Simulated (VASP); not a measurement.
A run of VASP 6.6.1 is set up as follows.

Contents of INCAR:

```
SYSTEM = AlN
  PREC = Accurate
  ENCUT = 600
  EDIFF = 1E-6
  ISMEAR = -1
  SIGMA = 0.01
  LREAL = .FALSE.
  LASPH = .TRUE.
  NELM = 120
  ALGO = Normal
  ISIF = 2
  LWAVE = .FALSE.
  LCHARG = .TRUE.
  LELF = .TRUE.
  LVHAR = .TRUE.
  NBANDS = 46
  GGA_COMPAT = .FALSE.
```

The input KPOINTS:

```
Automatic mesh
0
Gamma
  1 1 2
  0.25 0.25 0.25
```

POSCAR

```
AlN
1.0
    6.2595139298      0.0000000601      0.0000000000
   -3.1297570198      5.4208980501      0.0000000000
    0.0000000000      0.0000000000      5.0174032550
Al N
8 8
Direct
    0.3335524029      0.1664661886      0.5000247798
    0.3335524029      0.6664661886      0.5000247798
    0.8335524029      0.1664661886      0.5000247798
    0.8335524029      0.6664661886      0.5000247798
    0.1664661886      0.3335524029      0.0000247798
    0.1664661886      0.8335524029      0.0000247798
    0.6664661886      0.3335524029      0.0000247798
    0.6664661886      0.8335524029      0.0000247798
    0.3319615436      0.1680198649      0.8799752202
    0.1680198649      0.3319615436      0.3799752202
    0.3319615436      0.6680198649      0.8799752202
    0.1680198649      0.8319615436      0.3799752202
    0.8319615436      0.1680198649      0.8799752202
    0.6680198649      0.3319615436      0.3799752202
    0.8319615436      0.6680198649      0.8799752202
    0.6680198649      0.8319615436      0.3799752202
```

Potentials or basis: VASP PAW LDA potentials, release 64 (Al, N).

The run is started by

```sh
$ cat potpaw_LDA.64/Al/POTCAR potpaw_LDA.64/N/POTCAR > POTCAR
$ mpirun -np 1 vasp_std > vasp.out
```

Q: What does it give for the pressure?

A: -8.1 GPa.

Q: Estimate the band gap on the k mesh.

A: 5.59 eV.

Stress tensor (GPa, compression positive):
```
 -9.16  -0.80   0.00
 -0.80 -10.08   0.00
  0.00   0.00  -4.93
```

Caveat: the k points lie up to 0.58 Å⁻¹ apart; a shifted mesh leaves out Γ, where band edges can lie. A k mesh can miss the band edges.

The LDA single point behind this (16 atoms in its input) took 81 s of wall time on one MPI rank of Intel Xeon (Emerald Rapids). The host was shared with other jobs.
